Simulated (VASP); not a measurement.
# SiRu2 (P4_2/mcm) in VASP: single point with PBE

Aim: the single point of SiRu2 with PBE.

All numbers are computed with VASP 6.6.1; they aren't measurements. Logs are shortened: lines on timing, memory, paths and dates and some standing lists are left out, and cuts for length are marked.

## Step 1: The cell of the first run

Symmetry: P4_2/mcm, No. 132, tetragonal system. Conventional cell: a = 4.540 Å, b = 4.540 Å, c = 4.846 Å, α = 90.00°, β = 90.00°, γ = 90.00°. Si (site symmetry -42m) has 4 Ru at 2.10 Å and 2 Si at 2.42 Å within 2.8 Å. Within 2.8 Å of Ru (site symmetry m2m) lie 2 Si at 2.10 Å.

The cell was built from a structure type or drawn by symmetry, and may not be a known phase.

## Step 2: Single point, PBE

The input, INCAR:

```
SYSTEM = SiRu2
ALGO = Normal
EDIFF = 1E-7
ENCUT = 520
GGA = PE
ISIF = 2
ISMEAR = 0
LASPH = .TRUE.
LCHARG = .FALSE.
LREAL = .FALSE.
LWAVE = .FALSE.
NBANDS = 41
NELM = 60
PREC = Accurate
SIGMA = 0.1
```

The input, KPOINTS:

```
k-points
0
G
  4 4 4
  0 0 0
```

The input, POSCAR:

```
SiRu2
1.0
    4.5400512000      0.0000000000      0.0000000000
    0.0000000000      4.5400512000      0.0000000000
    0.0000000000      0.0000000000      4.8461677900
Si Ru
2 4
Direct
    0.5000000000      0.5000000000      0.2500000000
    0.5000000000      0.5000000000      0.7500000000
    0.7662541300      0.7662541300      0.5000000000
    0.2337458700      0.2337458700      0.5000000000
    0.2337458700      0.7662541300      0.0000000000
    0.7662541300      0.2337458700      0.0000000000
```

Potentials or basis: VASP PAW PBE potentials, release 64 (Si, Ru_pv).

Launch:

```bash
cat potpaw_PBE.64/Si/POTCAR potpaw_PBE.64/Ru_pv/POTCAR > POTCAR
mpirun -np 1 vasp_std > vasp.out
```

OUTCAR:

```text
SYSTEM = SiRu2
   EDIFF = 1E-7
   ENCUT = 520
   GGA = PE
   ISIF = 2
   ISMEAR = 0
   LASPH = .TRUE.
   LREAL = .FALSE.
   NELM = 60
   PREC = Accurate

 ion  position               nearest neighbor table
   1  0.500  0.500  0.250-   3 2.10   4 2.10   5 2.10   6 2.10   2 2.42   2 2.42
   2  0.500  0.500  0.750-   3 2.10   4 2.10   5 2.10   6 2.10   1 2.42   1 2.42
   3  0.766  0.766  0.500-   1 2.10   2 2.10   4 3.00   4 3.22   4 3.22   5 3.22   6 3.22   5 3.22
                             6 3.22
   4  0.234  0.234  0.500-   1 2.10   2 2.10   3 3.00   3 3.22   3 3.22   5 3.22   6 3.22   5 3.22
                             6 3.22
   5  0.234  0.766  0.000-   1 2.10   2 2.10   6 3.00   6 3.22   6 3.22   3 3.22   3 3.22   4 3.22
                             4 3.22
   6  0.766  0.234  0.000-   1 2.10   2 2.10   5 3.00   5 3.22   5 3.22   3 3.22   3 3.22   4 3.22
                             4 3.22

  LATTYP: Found a simple tetragonal cell.
 ALAT       =     4.5400512000
 C/A-ratio  =     1.0674258013

  Lattice vectors:

 A1 = (   4.5400512000,   0.0000000000,   0.0000000000)
 A2 = (   0.0000000000,   4.5400512000,   0.0000000000)
 A3 = (   0.0000000000,   0.0000000000,   4.8461677900)

Analysis of symmetry for initial positions (statically):
=====================================================================
 Subroutine PRICEL returns:
 Original cell was already a primitive cell.

 Routine SETGRP: Setting up the symmetry group for a
 simple tetragonal supercell.

 Subroutine GETGRP returns: Found 16 space group operations
 (whereof  8 operations were pure point group operations)
 out of a pool of 16 trial point group operations.

The static configuration has the point symmetry D_2h.
 The point group associated with its full space group is D_4h.

Analysis of symmetry for dynamics (positions and initial velocities):
=====================================================================
 Subroutine PRICEL returns:
 Original cell was already a primitive cell.

 Routine SETGRP: Setting up the symmetry group for a
 simple tetragonal supercell.

 Subroutine GETGRP returns: Found 16 space group operations
 (whereof  8 operations were pure point group operations)
 out of a pool of 16 trial point group operations.

The dynamic configuration has the point symmetry D_2h.
 The point group associated with its full space group is D_4h.

 Subroutine INISYM returns: Found 16 space group operations
 (whereof  8 operations are pure point group operations),
 and found     1 'primitive' translations

----------------------------------------------------------------------------------------

                                     Primitive cell

  volume of cell :      99.8895

  direct lattice vectors                    reciprocal lattice vectors
     4.540051200  0.000000000  0.000000000     0.220261833  0.000000000  0.000000000
     0.000000000  4.540051200  0.000000000     0.000000000  0.220261833  0.000000000
     0.000000000  0.000000000  4.846167790     0.000000000  0.000000000  0.206348613

  length of vectors
     4.540051200  4.540051200  4.846167790     0.220261833  0.220261833  0.206348613

  position of ions in fractional coordinates (direct lattice)
     0.500000000  0.500000000  0.250000000
     0.500000000  0.500000000  0.750000000
     0.766254130  0.766254130  0.500000000
     0.233745870  0.233745870  0.500000000
     0.233745870  0.766254130  0.000000000
     0.766254130  0.233745870  0.000000000

  ion indices of the primitive-cell ions
   primitive index   ion index
                 1           1
                 2           2
                 3           3
                 4           4
                 5           5
                 6           6

----------------------------------------------------------------------------------------

 KPOINTS: k-points

Automatic generation of k-mesh.
 Grid dimensions read from file:
 generate k-points for:    4    4    4

 Generating k-lattice:

  Cartesian coordinates                     Fractional coordinates (reciprocal lattice)
     0.055065458  0.000000000  0.000000000     0.250000000  0.000000000  0.000000000
     0.000000000  0.055065458  0.000000000     0.000000000  0.250000000  0.000000000
     0.000000000  0.000000000  0.051587153     0.000000000  0.000000000  0.250000000

  Length of vectors
     0.055065458  0.055065458  0.051587153

  Shift w.r.t. Gamma in fractional coordinates (k-lattice)
     0.000000000  0.000000000  0.000000000

 Subroutine IBZKPT returns following result:
 ===========================================

 Found     18 irreducible k-points:

 Following reciprocal coordinates:
            Coordinates               Weight
  0.000000  0.000000  0.000000      1.000000
  0.250000  0.000000  0.000000      4.000000
  0.500000  0.000000  0.000000      2.000000
  0.250000  0.250000  0.000000      4.000000
  0.500000  0.250000  0.000000      4.000000
  0.500000  0.500000  0.000000      1.000000
[... 10 lines left out ...]
  0.500000  0.250000  0.500000      4.000000
  0.500000  0.500000  0.500000      1.000000
   k-points           NKPTS =     18   k-points in BZ     NKDIM =     18   number of bands    NBANDS=     41
   number of dos      NEDOS =    301   number of ions     NIONS =      6
   total plane-waves  NPLWV =  46656
   dimension x,y,z NGX =    36 NGY =   36 NGZ =   36
   dimension x,y,z NGXF=    72 NGYF=   72 NGZF=   72
   ions per type =               2   4
   NGX,Y,Z   is equivalent  to a cutoff of  13.18, 13.18, 12.35 a.u.
   NGXF,Y,Z  is equivalent  to a cutoff of  26.36, 26.36, 24.70 a.u.
 SYSTEM =  SiRu2
   PREC   = accura    normal or accurate (medium, high low for compatibility)
   ISTART =      0    job   : 0-new  1-cont  2-samecut
   ICHARG =      2    charge: 1-file 2-atom 10-const
   ISPIN  =      1    spin polarized calculation?
   LNONCOLLINEAR =      F non collinear calculations
   LSORBIT =      F    spin-orbit coupling
   LASPH  =      T    aspherical Exc in radial PAW
   ENCUT  =  520.0 eV  38.22 Ry    6.18 a.u.   8.44  8.44  9.01*2*pi/ulx,y,z
   NELM   =     60;   NELMIN=  2; NELMDL= -5     # of ELM steps
   EDIFF  = 0.1E-06   stopping-criterion for ELM
   LREAL  =      F    real-space projection
   EDIFFG = 0.1E-05   stopping-criterion for IOM
   NSW    =      0    number of steps for IOM
   IBRION =     -1    ionic relax: 0-MD 1-quasi-New 2-CG
   NFREE  =      0    steps in history (QN), initial steepest desc. (CG)
   ISIF   =      2    stress and relaxation
   ISYM   =      2    0-nonsym 1-usesym 2-fastsym
   POTIM  = 0.5000    time-step for ionic-motion
   TEBEG  =    0.0;   TEEND  =   0.0 temperature during run
   PSTRESS=    0.0 pullay stress
   NELECT =      64.0000    total number of electrons
   NUPDOWN=      -1.0000    fix difference up-down
   EMIN   =  10.00;   EMAX   =-10.00  energy-range for DOS
   EFERMI =   0.00;   METHOD = LEGACY
   ISMEAR =     0;   SIGMA  =   0.10  broadening in eV -4-tet -1-fermi 0-gaus
   EFERMI_NEDOS =   21; number of points for ismear=-14 and -15
   IALGO  =     38    algorithm
   IMIX   =      4    mixing-type and parameters
     AMIX     =   0.40;   BMIX     =  1.00
     AMIX_MAG =   1.60;   BMIX_MAG =  1.00
  volume/ion in A,a.u.               =      16.65       112.35
  Fermi-wavevector in a.u.,A,eV,Ry     =   1.411329  2.667025 27.100747  1.991849
  Thomas-Fermi vector in A             =   2.533191
   LORBIT       =      0    0 simple, 1 ext, 2 COOP (PROOUT), +10 PAW based schemes
   GGA     = PE    functional components
   LHFCALC =     F    Hartree Fock is set to
   AEXX    =    0.0000 exact exchange contribution
   IVDW    =     0    specifies the selected vdW correction
   LEPSILON=     F    determine dielectric tensor
   LRPA    =     F    only Hartree local field effects (RPA)
 non-spin polarized calculation
 Gauss-broadening in eV      SIGMA  =   0.10
  energy-cutoff  :      520.00
  volume of cell :       99.89
 maximum number of plane-waves:      2706
 NGX is ok and might be reduce to    36
   NGX = 17   NGY = 17   NGZ = 19

 number of electron      64.0000015 magnetization

 Free energy of the ion-electron system (eV)
  ---------------------------------------------------
  ext. energy  EPLUGINS =         0.00000000
  ---------------------------------------------------
  free energy    TOTEN  =       -40.11904929 eV

  energy without entropy =      -40.07339260  energy(sigma->0) =      -40.09622094

 E-fermi :   8.2163     XC(G=0): -11.7756

 val. band max:        8.2070236073   @ k =   0.2500   0.0000   0.0000
 cond. band min:       8.2219159318   @ k =   0.5000   0.5000   0.0000
 fundamental gap:      0.0148923245
 Fermi energy:         8.2163157556

 k-point     1 :       0.0000    0.0000    0.0000
  band No.  band energies     occupation
      1     -33.9267      2.00000
      2     -33.8503      2.00000
      3     -33.7740      2.00000
      4     -33.7740      2.00000
      5     -33.7571      2.00000
      6     -33.6695      2.00000
[... 33 lines left out ...]
     40      13.3905      0.00000
     41      13.3905      0.00000

 k-point     2 :       0.2500    0.0000    0.0000
  band No.  band energies     occupation
      1     -33.9068      2.00000
      2     -33.8437      2.00000
      3     -33.7944      2.00000
      4     -33.7808      2.00000
      5     -33.7450      2.00000
      6     -33.6818      2.00000
[... 33 lines left out ...]
     40      13.2016      0.00000
     41      14.3309      0.00000

 k-point     3 :       0.5000    0.0000    0.0000
  band No.  band energies     occupation
      1     -33.8726      2.00000
      2     -33.8352      2.00000
      3     -33.8290      2.00000
      4     -33.7895      2.00000
      5     -33.7224      2.00000
      6     -33.7044      2.00000
[... 611 lines left out ...]
      2     -33.8902      2.00000
      3     -33.7831      2.00000
      4     -33.7831      2.00000
      5     -33.6958      2.00000
      6     -33.6958      2.00000
[... 33 lines left out ...]
     40      12.4279      0.00000
     41      15.4891      0.00000

 k-point    18 :       0.5000    0.5000    0.5000
  band No.  band energies     occupation
      1     -33.9095      2.00000
      2     -33.9095      2.00000
      3     -33.7657      2.00000
      4     -33.7657      2.00000
      5     -33.7038      2.00000
      6     -33.7038      2.00000
[... 33 lines left out ...]
     40      11.4436      0.00000
     41      15.0641      0.00000

------------------------ aborting loop because EDIFF is reached ----------------------------------------

  FORCE on cell =-STRESS in cart. coord.  units (eV):
  Direction    XX          YY          ZZ          XY          YZ          ZX
  --------------------------------------------------------------------------------------
  -------------------------------------------------------------------------------------
  Total       10.3164650     10.3164650     10.9494338     -0.0000000      0.0000000      0.0000000
  in kB      165.4708669    165.4708669    175.6233657     -0.0000000      0.0000000      0.0000000
  external PRESSURE =     168.8550331 kB  Pullay stress =       0.0000000 kB

 VOLUME and BASIS-vectors are now :
 -----------------------------------------------------------------------------
  energy-cutoff  :      520.00
  volume of cell :       99.89
      direct lattice vectors                 reciprocal lattice vectors
     4.540051200  0.000000000  0.000000000     0.220261833  0.000000000  0.000000000
     0.000000000  4.540051200  0.000000000     0.000000000  0.220261833  0.000000000
     0.000000000  0.000000000  4.846167790     0.000000000  0.000000000  0.206348613

 POSITION                                       TOTAL-FORCE (eV/Angst)
 -----------------------------------------------------------------------------------
      2.27003      2.27003      1.21154         0.000000      0.000000      0.000000
      2.27003      2.27003      3.63463         0.000000      0.000000      0.000000
      3.47883      3.47883      2.42308         4.877655      4.877655     -0.000000
      1.06122      1.06122      2.42308        -4.877655     -4.877655      0.000000
      1.06122      3.47883      0.00000        -4.877655      4.877655     -0.000000
      3.47883      1.06122      0.00000         4.877655     -4.877655      0.000000
 -----------------------------------------------------------------------------------
    total drift:                                0.000000     -0.000000     -0.000000

  FREE ENERGIE OF THE ION-ELECTRON SYSTEM (eV)
  ---------------------------------------------------
  free  energy   TOTEN  =       -40.1190492897 eV

  energy  without entropy=      -40.0733925985  energy(sigma->0) =      -40.09622094
```

Wall time 89 s (1 thread of Intel Xeon 8259CL, shared host); peak memory 0.23 GiB.

What came out:

```yaml
Free_energy: -40.1190 eV
Pressure: 16.9 GPa
Largest_force: 6.898 eV/Å
Band_gap_on_the_k_mesh: zero (bands 32 and 33 overlap by 0.34 eV)
```

Forces in eV/Å, atoms in the order of the input:
```
Si   0.000  0.000  0.000
Si   0.000  0.000  0.000
Ru   4.878  4.878  0.000
Ru  -4.878 -4.878  0.000
Ru  -4.878  4.878  0.000
Ru   4.878 -4.878  0.000
```

Caveat: the cell stands under pressure; forces of over 1 eV/Å act on the atoms, so gaps and moduli don't describe the material at rest.
